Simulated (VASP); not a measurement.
Write the native input for VASP 6.6.1 that does the following.

| Quantity | Value |
| --- | --- |
| Task | relaxation of cell and atoms |
| Functional | PBE |
| Potentials or basis | VASP PAW PBE potentials, release 64 (Li_sv, H, Se) |
| Cutoff | 750 eV |
| k mesh | 6 × 6 × 6 |
| Occupations | gaussian, width 0.02 eV |
| Spin | no spin polarisation |
| Dipole correction | no |
| Further INCAR settings | ALGO = Normal; EDIFF = 1e-07; IBRION = 2; EDIFFG = -0.002; NSW = 100; ISIF = 3 |

The structure of Li3HSe lies in POSCAR:

```
Li3HSe
1.0
    3.9744000000      0.0000000000      0.0000000000
    0.0000000000      3.9744000000      0.0000000000
    0.0000000000      0.0000000000      3.9744000000
Li H Se
3 1 1
Direct
    0.0000000000      0.5000000000      0.5000000000
    0.5000000000      0.0000000000      0.5000000000
    0.5000000000      0.5000000000      0.0000000000
    0.5000000000      0.5000000000      0.5000000000
    0.0000000000      0.0000000000      0.0000000000
```

The input as run:

INCAR

```
SYSTEM = Li3HSe
  PREC = Accurate
  ENCUT = 750
  EDIFF = 1E-7
  ISMEAR = 0
  SIGMA = 0.02
  LREAL = .FALSE.
  LASPH = .TRUE.
  NELM = 120
  ALGO = Normal
  ISIF = 3
  LWAVE = .FALSE.
  LCHARG = .FALSE.
  GGA = PE
  IBRION = 2
  NSW = 100
  EDIFFG = -0.002
  GGA_COMPAT = .FALSE.
  NELMIN = 4
```

KPOINTS

```
regular mesh
0
G
  6 6 6
  0 0 0
```

Potentials or basis: VASP PAW PBE potentials, release 64 (Li_sv, H, Se).

Launch:

```bash
$ cat potpaw_PBE.64/Li_sv/POTCAR potpaw_PBE.64/H/POTCAR potpaw_PBE.64/Se/POTCAR > POTCAR
$ mpirun -np 1 vasp_std > vasp.out
```

Results of the run:

- Relaxed volume: 12.24 Å³/atom
- Relaxed cell: a = 3.941 Å, b = 3.941 Å, c = 3.941 Å, α = 90.00°, β = 90.00°, γ = 90.00°
- Space group after relaxing (to 0.1 Å): Pm-3m (No. 221)
- Energy gained by relaxing: 1.0 meV/atom
- Ionic steps: 4
- Pressure after relaxing: 0.0 GPa
- Band gap on the k mesh: 3.44 eV (least direct gap 3.97 eV)

Wall time 54 s on 1 thread of Intel Xeon 8481C (shared host), peak memory 0.23 GiB.
